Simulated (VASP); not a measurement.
Zr:

```
Zr
1.0
    -1.78744    1.78744    1.78744
     1.78744   -1.78744    1.78744
     1.78744    1.78744   -1.78744
Zr
1
Direct
  0.00000 0.00000 0.00000
```

Base run:

```yaml
Program: VASP 6.6.1
Functional: PBEsol
Potentials_or_basis: VASP PAW PBE potentials, release 64 (Zr_sv)
Cutoff: 520 eV
k_mesh: 16 × 16 × 16
Occupations: fermi-dirac, width 0.05 eV
Spin: no spin polarisation
```

Its results: band gap on the k mesh zero (band 6 reaches 9.92 eV, above the bottom of band 7 at 8.04 eV); pressure -3.8 GPa.

**Question.** The run is repeated on the same cell with these changes: functional from PBEsol to r2SCAN. What comes out?

**Answer.** Band gap on the k mesh zero (band 6 reaches 10.27 eV, above the bottom of band 7 at 8.18 eV); pressure 0.6 GPa.

Caveats: the PAW data sets were made with another functional, which shifts forces and pressure a little.

Timing: of two timed runs behind this, the shorter needed 22 s of wall time and the longer 2 min, on one MPI rank of Intel Xeon Platinum 8488C (Sapphire Rapids). Launch command: `mpirun -np 1 vasp_std > vasp.out`. The hosts were shared with other jobs, which can slow a run.
